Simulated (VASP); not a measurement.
# Mn (Fm-3m) in VASP: a series of runs

Runs on Mn. Level: r2SCAN. Tasks: single point.

All numbers are computed with VASP 6.6.1; they aren't measurements. Logs are shortened: lines on timing, memory, paths and dates and some standing lists are left out, and cuts for length are marked.

### Step 1. The cell of the first run

Symmetry: Fm-3m, No. 225, cubic system. The conventional cell has a = 3.425 Å, b = 3.425 Å, c = 3.425 Å, α = 90.00°, β = 90.00°, γ = 90.00°. Mn (site symmetry m-3m) has 12 Mn at 2.42 Å within 3.2 Å.

### Step 2. Single point, r2SCAN (volume scaled by 0.96)

The input, POSCAR:

```
Mn
1.0
    0.0000000000      1.7123314560      1.7123314560
    1.7123314560      0.0000000000      1.7123314560
    1.7123314560      1.7123314560      0.0000000000
Mn
1
Direct
    0.0000000000      0.0000000000      0.0000000000
```

The input, INCAR.step1:

```
SYSTEM = Mn
PREC = Accurate
ENCUT = 520
ISMEAR = -1
SIGMA = 0.1
LREAL = .FALSE.
LASPH = .TRUE.
NELM = 80
NBANDS = 12
GGA = PE
ALGO = Normal
EDIFF = 1E-4
LWAVE = .TRUE.
LCHARG = .FALSE.
```

The input, INCAR.step2:

```
SYSTEM = Mn
PREC = Accurate
ENCUT = 520
EDIFF = 1E-6
ISMEAR = -1
SIGMA = 0.1
LREAL = .FALSE.
LASPH = .TRUE.
NELM = 80
ALGO = Normal
ISIF = 2
LWAVE = .FALSE.
LCHARG = .FALSE.
METAGGA = R2SCAN
LMIXTAU = .TRUE.
NBANDS = 12
ISTART = 1
```

The input, KPOINTS:

```
Automatic mesh
0
G
  17 17 17
  0 0 0
```

Potentials or basis: VASP PAW PBE potentials, release 64 (Mn_pv).

On the command line:

```sh
> cat potpaw_PBE.64/Mn_pv/POTCAR > POTCAR
> cp INCAR.step1 INCAR
> mpirun -np 1 vasp_std > vasp.out
> cp INCAR.step2 INCAR
> mpirun -np 1 vasp_std > vasp.out
```

OUTCAR:

```text
SYSTEM = Mn
   PREC = Accurate
   ENCUT = 520
   EDIFF = 1E-6
   ISMEAR = -1
   LREAL = .FALSE.
   LASPH = .TRUE.
   NELM = 80
   ISIF = 2
   METAGGA = R2SCAN
   ISTART = 1

 ion  position               nearest neighbor table
   1  0.000  0.000  0.000-

  LATTYP: Found a face centered cubic cell.
 ALAT       =     3.4246629120

  Lattice vectors:

 A1 = (   0.0000000000,   1.7123314560,   1.7123314560)
 A2 = (   1.7123314560,   0.0000000000,   1.7123314560)
 A3 = (   1.7123314560,   1.7123314560,   0.0000000000)

Analysis of symmetry for initial positions (statically):
=====================================================================
 Subroutine PRICEL returns:
 Original cell was already a primitive cell.

 Routine SETGRP: Setting up the symmetry group for a
 face centered cubic supercell.

 Subroutine GETGRP returns: Found 48 space group operations
 (whereof 48 operations were pure point group operations)
 out of a pool of 48 trial point group operations.

The static configuration has the point symmetry O_h .

Analysis of symmetry for dynamics (positions and initial velocities):
=====================================================================
 Subroutine PRICEL returns:
 Original cell was already a primitive cell.

 Routine SETGRP: Setting up the symmetry group for a
 face centered cubic supercell.

 Subroutine GETGRP returns: Found 48 space group operations
 (whereof 48 operations were pure point group operations)
 out of a pool of 48 trial point group operations.

The dynamic configuration has the point symmetry O_h .

 Subroutine INISYM returns: Found 48 space group operations
 (whereof 48 operations are pure point group operations),
 and found     1 'primitive' translations

----------------------------------------------------------------------------------------

                                     Primitive cell

  volume of cell :      10.0414

  direct lattice vectors                    reciprocal lattice vectors
     0.000000000  1.712331456  1.712331456    -0.291999541  0.291999541  0.291999541
     1.712331456  0.000000000  1.712331456     0.291999541 -0.291999541  0.291999541
     1.712331456  1.712331456  0.000000000     0.291999541  0.291999541 -0.291999541

  length of vectors
     2.421602368  2.421602368  2.421602368     0.505758042  0.505758042  0.505758042

  position of ions in fractional coordinates (direct lattice)
     0.000000000  0.000000000  0.000000000

  ion indices of the primitive-cell ions
   primitive index   ion index
                 1           1
[... 74 lines left out ...]
   EDIFFG = 0.1E-04   stopping-criterion for IOM
   NSW    =      0    number of steps for IOM
   IBRION =     -1    ionic relax: 0-MD 1-quasi-New 2-CG
   NFREE  =      0    steps in history (QN), initial steepest desc. (CG)
   ISIF   =      2    stress and relaxation
   ISYM   =      2    0-nonsym 1-usesym 2-fastsym
   POTIM  = 0.5000    time-step for ionic-motion
   TEBEG  =    0.0;   TEEND  =   0.0 temperature during run
   PSTRESS=    0.0 pullay stress
   NELECT =      13.0000    total number of electrons
   NUPDOWN=      -1.0000    fix difference up-down
   EMIN   =  10.00;   EMAX   =-10.00  energy-range for DOS
   EFERMI =   0.00;   METHOD = LEGACY
   ISMEAR =    -1;   SIGMA  =   0.10  broadening in eV -4-tet -1-fermi 0-gaus
   EFERMI_NEDOS =   21; number of points for ismear=-14 and -15
   IALGO  =     38    algorithm
   IMIX   =      4    mixing-type and parameters
     AMIX     =   0.40;   BMIX     =  1.00
     AMIX_MAG =   1.60;   BMIX_MAG =  1.00
  volume/ion in A,a.u.               =      10.04        67.76
  Fermi-wavevector in a.u.,A,eV,Ry     =   1.784260  3.371762 43.315282  3.183583
  Thomas-Fermi vector in A             =   2.848282
   LORBIT       =      0    0 simple, 1 ext, 2 COOP (PROOUT), +10 PAW based schemes
   METAGGA = R2SCAN    functional components
   LHFCALC =     F    Hartree Fock is set to
   AEXX    =    0.0000 exact exchange contribution
   IVDW    =     0    specifies the selected vdW correction
   LEPSILON=     F    determine dielectric tensor
   LRPA    =     F    only Hartree local field effects (RPA)
 non-spin polarized calculation
  energy-cutoff  :      520.00
  volume of cell :       10.04
 maximum number of plane-waves:       290
 NGX is ok and might be reduce to    18
   NGX =  9   NGY =  9   NGZ =  9

 number of electron      13.0000011 magnetization

 Free energy of the ion-electron system (eV)
  ---------------------------------------------------
  ext. energy  EPLUGINS =         0.00000000
  ---------------------------------------------------
  free energy    TOTEN  =       -14.25979515 eV

  energy without entropy =      -14.21836975  energy(sigma->0) =      -14.23908245

 E-fermi :  11.4300     XC(G=0): -15.8840

 val. band max:       11.4295662313   @ k =   0.4118   0.2353   0.0588
 cond. band min:      11.4411528958   @ k =   0.4706   0.2353   0.0000
 fundamental gap:      0.0115866645
 Fermi energy:        11.4299519666

 k-point     1 :       0.0000    0.0000    0.0000
  band No.  band energies     occupation
      1     -37.9880      2.00000
      2     -37.9880      2.00000
      3     -37.9879      2.00000
      4       2.2383      2.00000
      5      10.0424      2.00000
      6      10.0424      2.00000
      7      10.0425      2.00000
      8      12.1298      0.00182
      9      12.1298      0.00182
     10      33.8707      0.00000
     11      40.6963      0.00000
     12      40.6964      0.00000
[... 331 lines left out ...]
 k-point    24 :      -0.1176    0.0588    0.0000
  band No.  band energies     occupation
      1     -38.1808      2.00000
      2     -38.0363      2.00000
      3     -38.0035      2.00000
      4       3.2314      2.00000
      5       9.6089      2.00000
      6      10.3287      1.99997
      7      10.3405      1.99996
      8      11.8338      0.03465
      9      12.1837      0.00106
     10      33.5416      0.00000
     11      35.8215      0.00000
     12      39.3541      0.00000

 [... further k-points ...]
[... 5 lines left out ...]
  --------------------------------------------------------------------------------------
  -------------------------------------------------------------------------------------
  Total        0.8882192      0.8882192      0.8882192      0.0000000     -0.0000000      0.0000000
  in kB      141.7219906    141.7219906    141.7219906      0.0000000     -0.0000000      0.0000000
  external PRESSURE =     141.7219906 kB  Pullay stress =       0.0000000 kB

 VOLUME and BASIS-vectors are now :
 -----------------------------------------------------------------------------
  energy-cutoff  :      520.00
  volume of cell :       10.04
      direct lattice vectors                 reciprocal lattice vectors
     0.000000000  1.712331456  1.712331456    -0.291999541  0.291999541  0.291999541
     1.712331456  0.000000000  1.712331456     0.291999541 -0.291999541  0.291999541
     1.712331456  1.712331456  0.000000000     0.291999541  0.291999541 -0.291999541

 POSITION                                       TOTAL-FORCE (eV/Angst)
 -----------------------------------------------------------------------------------
      0.00000      0.00000      0.00000        -0.000000     -0.000000     -0.000000
 -----------------------------------------------------------------------------------
    total drift:                                0.000000     -0.000000      0.000000

  FREE ENERGIE OF THE ION-ELECTRON SYSTEM (eV)
  ---------------------------------------------------
  free  energy   TOTEN  =       -14.2597951525 eV

  energy  without entropy=      -14.2183697530  energy(sigma->0) =      -14.23908245
```

OUTCAR.step1:

```text
SYSTEM = Mn
   PREC = Accurate
   ENCUT = 520
   ISMEAR = -1
   LREAL = .FALSE.
   LASPH = .TRUE.
[... 577 lines left out ...]
 -----------------------------------------------------------------------------------
      0.00000      0.00000      0.00000         0.000000      0.000000      0.000000
 -----------------------------------------------------------------------------------
    total drift:                                0.000000     -0.000000      0.000000

  FREE ENERGIE OF THE ION-ELECTRON SYSTEM (eV)
  ---------------------------------------------------
  free  energy   TOTEN  =        -8.8933930134 eV

  energy  without entropy=       -8.8472747734  energy(sigma->0) =       -8.87033389
```

Wall time 2.3 min (1 thread of AMD EPYC 7R43 (Zen 3), shared host); peak memory 0.1 GiB.

What came out:

```yaml
Free_energy: -14.2598 eV
Pressure: 14.2 GPa
```

Levels at points of the mesh, in eV from the Fermi level:
```
           k point  band 3  band 4  band 5  band 6  band 7  band 8  band 9  band 10  band 11  band 12
(0.00, 0.00, 0.00)  -49.42   -9.19   -1.39   -1.39   -1.39    0.70    0.70    22.44    29.27    29.27
```

Caveat: the cell differs from its parent crystal (volume scaled by 0.96); the PAW data sets were made with another functional, which shifts forces and pressure a little; the run has no spin polarisation.

### Step 3. Single point, r2SCAN

This run uses another cell than the first one, of 10.46 Å³/atom, 1.042 times its volume.

The input, POSCAR:

```
Mn
1.0
    0.0000000000      1.7357909665      1.7357909665
    1.7357909665      0.0000000000      1.7357909665
    1.7357909665      1.7357909665      0.0000000000
Mn
1
Direct
    0.0000000000      0.0000000000      0.0000000000
```

The input, INCAR.step1:

```
SYSTEM = Mn
PREC     = Accurate       ! precision mode
ENCUT    = 520            ! plane-wave cutoff, eV
ISMEAR   = -1             ! smearing method
SIGMA    = 0.1            ! smearing width, eV
LREAL    = .FALSE.        ! projectors in reciprocal space
LASPH    = .TRUE.         ! aspherical terms in the spheres
NELM     = 100            ! most SCF steps
NBANDS   = 12             ! bands
GGA      = PE             ! functional
ALGO     = Normal         ! electronic algorithm
EDIFF    = 1E-4           ! SCF threshold, eV
LWAVE    = .TRUE.         ! write WAVECAR
LCHARG   = .FALSE.        ! write CHGCAR
```

The input, INCAR.step2:

```
SYSTEM = Mn
PREC     = Accurate       ! precision mode
ENCUT    = 520            ! plane-wave cutoff, eV
EDIFF    = 1E-6           ! SCF threshold, eV
ISMEAR   = -1             ! smearing method
SIGMA    = 0.1            ! smearing width, eV
LREAL    = .FALSE.        ! projectors in reciprocal space
LASPH    = .TRUE.         ! aspherical terms in the spheres
NELM     = 100            ! most SCF steps
ALGO     = Normal         ! electronic algorithm
ISIF     = 2              ! what is computed and relaxed
LWAVE    = .FALSE.        ! write WAVECAR
LCHARG   = .TRUE.         ! write CHGCAR
METAGGA  = R2SCAN         ! meta-GGA
LMIXTAU  = .TRUE.       
LELF     = .TRUE.         ! ELF
LVHAR    = .TRUE.       
NBANDS   = 12             ! bands
ISTART   = 1
```

KPOINTS is that of step 2.

Potentials or basis: VASP PAW PBE potentials, release 64 (Mn_pv).

On the command line:

```sh
> cat potpaw_PBE.64/Mn_pv/POTCAR > POTCAR
> cp INCAR.step1 INCAR
> mpirun -np 1 vasp_std > vasp.out
> cp INCAR.step2 INCAR
> mpirun -np 1 vasp_std > vasp.out
```

OUTCAR:

```text
SYSTEM = Mn
   PREC = Accurate
   ENCUT = 520
   EDIFF = 1E-6
   ISMEAR = -1
   LREAL = .FALSE.
   LASPH = .TRUE.
   NELM = 100
   ISIF = 2
   METAGGA = R2SCAN
   ISTART = 1

 ion  position               nearest neighbor table
   1  0.000  0.000  0.000-

  LATTYP: Found a face centered cubic cell.
 ALAT       =     3.4715819330

  Lattice vectors:

 A1 = (   0.0000000000,   1.7357909665,   1.7357909665)
 A2 = (   1.7357909665,   0.0000000000,   1.7357909665)
 A3 = (   1.7357909665,   1.7357909665,   0.0000000000)

Analysis of symmetry for initial positions (statically):
=====================================================================
 Subroutine PRICEL returns:
 Original cell was already a primitive cell.

 Routine SETGRP: Setting up the symmetry group for a
 face centered cubic supercell.

 Subroutine GETGRP returns: Found 48 space group operations
 (whereof 48 operations were pure point group operations)
 out of a pool of 48 trial point group operations.

The static configuration has the point symmetry O_h .

Analysis of symmetry for dynamics (positions and initial velocities):
=====================================================================
[... 160 lines left out ...]
 Fermi energy:        10.8220438843

 k-point     1 :       0.0000    0.0000    0.0000
  band No.  band energies     occupation
      1     -38.6319      2.00000
      2     -38.6319      2.00000
      3     -38.6318      2.00000
      4       1.8124      2.00000
      5       9.5090      2.00000
      6       9.5091      2.00000
      7       9.5091      2.00000
      8      11.4869      0.00259
      9      11.4869      0.00259
     10      32.9992      0.00000
     11      38.6937      0.00000
     12      39.5350      0.00000
[... 331 lines left out ...]
 k-point    24 :      -0.1176    0.0588    0.0000
  band No.  band energies     occupation
      1     -38.8005      2.00000
      2     -38.6745      2.00000
      3     -38.6457      2.00000
      4       2.7735      2.00000
      5       9.1008      2.00000
      6       9.7801      1.99994
      7       9.7907      1.99993
      8      11.2107      0.04021
      9      11.5383      0.00155
     10      32.4912      0.00000
     11      34.7483      0.00000
     12      38.5271      0.00000

 [... further k-points ...]
[... 5 lines left out ...]
  --------------------------------------------------------------------------------------
  -------------------------------------------------------------------------------------
  Total        0.0203043      0.0203043      0.0203043      0.0000000     -0.0000000      0.0000000
  in kB        3.1101069      3.1101069      3.1101069      0.0000000     -0.0000000      0.0000000
  external PRESSURE =       3.1101069 kB  Pullay stress =       0.0000000 kB

 VOLUME and BASIS-vectors are now :
 -----------------------------------------------------------------------------
  energy-cutoff  :      520.00
  volume of cell :       10.46
      direct lattice vectors                 reciprocal lattice vectors
     0.000000000  1.735790966  1.735790966    -0.288053118  0.288053118  0.288053118
     1.735790966  0.000000000  1.735790966     0.288053118 -0.288053118  0.288053118
     1.735790966  1.735790966  0.000000000     0.288053118  0.288053118 -0.288053118

 POSITION                                       TOTAL-FORCE (eV/Angst)
 -----------------------------------------------------------------------------------
      0.00000      0.00000      0.00000         0.000000     -0.000000     -0.000000
 -----------------------------------------------------------------------------------
    total drift:                                0.000000     -0.000000      0.000000

  FREE ENERGIE OF THE ION-ELECTRON SYSTEM (eV)
  ---------------------------------------------------
  free  energy   TOTEN  =       -14.2783599672 eV

  energy  without entropy=      -14.2350020261  energy(sigma->0) =      -14.25668100
```

OUTCAR.step1:

```text
SYSTEM = Mn
   PREC = Accurate
   ENCUT = 520
   ISMEAR = -1
   LREAL = .FALSE.
   LASPH = .TRUE.
[... 576 lines left out ...]
 -----------------------------------------------------------------------------------
      0.00000      0.00000      0.00000         0.000000      0.000000      0.000000
 -----------------------------------------------------------------------------------
    total drift:                                0.000000     -0.000000      0.000000

  FREE ENERGIE OF THE ION-ELECTRON SYSTEM (eV)
  ---------------------------------------------------
  free  energy   TOTEN  =        -8.9329015389 eV

  energy  without entropy=       -8.8845899476  energy(sigma->0) =       -8.90874574
```

Run time: 2 min. Hardware: 1 thread of AMD EPYC 7R43 (Zen 3), shared host; peak memory 0.1 GiB.

What came out:

| Property | Result |
| --- | --- |
| Free energy | -14.2784 eV |
| Pressure | 0.3 GPa |

Levels at points of the mesh, in eV from the Fermi level:
| k point | band 5 | band 6 | band 7 | band 8 | band 9 | band 10 |
| --- | --- | --- | --- | --- | --- | --- |
| (0.00, 0.00, 0.00) | -1.31 | -1.31 | -1.31 | 0.66 | 0.66 | 22.18 |

Caveat: the PAW data sets were made with another functional, which shifts forces and pressure a little; the run has no spin polarisation. Spin polarisation is off, so any magnetic state and its effect on volume and gap are missing.

### Step 4. Single point, r2SCAN (volume scaled by 1.04)

The input, POSCAR:

```
Mn
1.0
    0.0000000000      1.7586329408      1.7586329408
    1.7586329408      0.0000000000      1.7586329408
    1.7586329408      1.7586329408      0.0000000000
Mn
1
Direct
    0.0000000000      0.0000000000      0.0000000000
```

The input, INCAR.step1:

```
PREC     = Accurate       # precision mode
ENCUT    = 520            # plane-wave cutoff, eV
ISMEAR   = -1             # smearing method
SIGMA    = 0.1            # smearing width, eV
LREAL    = F              # projectors in reciprocal space
LASPH    = T              # aspherical terms in the spheres
NELM     = 80             # most SCF steps
NBANDS   = 12             # bands
GGA      = PE             # functional
ALGO     = Normal         # electronic algorithm
EDIFF    = 1E-4           # SCF threshold, eV
LWAVE    = T              # write WAVECAR
LCHARG   = F              # write CHGCAR
```

The input, INCAR.step2:

```
PREC     = Accurate       # precision mode
ENCUT    = 520            # plane-wave cutoff, eV
EDIFF    = 1E-6           # SCF threshold, eV
ISMEAR   = -1             # smearing method
SIGMA    = 0.1            # smearing width, eV
LREAL    = F              # projectors in reciprocal space
LASPH    = T              # aspherical terms in the spheres
NELM     = 80             # most SCF steps
ALGO     = Normal         # electronic algorithm
ISIF     = 2              # what is computed and relaxed
LWAVE    = F              # write WAVECAR
LCHARG   = T              # write CHGCAR
METAGGA  = R2SCAN         # meta-GGA
LMIXTAU  = T            
LELF     = T              # ELF
LVHAR    = T            
NBANDS   = 12             # bands
ISTART   = 1
```

The input, KPOINTS:

```
regular mesh
0
Gamma
  17 17 17
```

On the command line:

```sh
> cat potpaw_PBE.64/Mn_pv/POTCAR > POTCAR
> cp INCAR.step1 INCAR
> mpirun -np 1 vasp_std > vasp.out
> cp INCAR.step2 INCAR
> mpirun -np 1 vasp_std > vasp.out
```

Run time: 2.3 min. Hardware: 1 thread of AMD EPYC 7R43 (Zen 3), shared host; peak memory 0.1 GiB.

It converged, with:

```yaml
Free_energy: -14.2645 eV
Pressure: -10.7 GPa
```

Levels at points of the mesh, in eV from the Fermi level:
| k point | band 5 | band 6 | band 7 | band 8 | band 9 | band 10 |
| --- | --- | --- | --- | --- | --- | --- |
| (0.00, 0.00, 0.00) | -1.25 | -1.25 | -1.25 | 0.63 | 0.63 | 21.92 |

Caveat: the cell differs from its parent crystal (volume scaled by 1.04); the PAW data sets were made with another functional, which shifts forces and pressure a little; the run has no spin polarisation. Spin polarisation is off, so any magnetic state and its effect on volume and gap are missing.

(Part 1 of 2 ends here.)
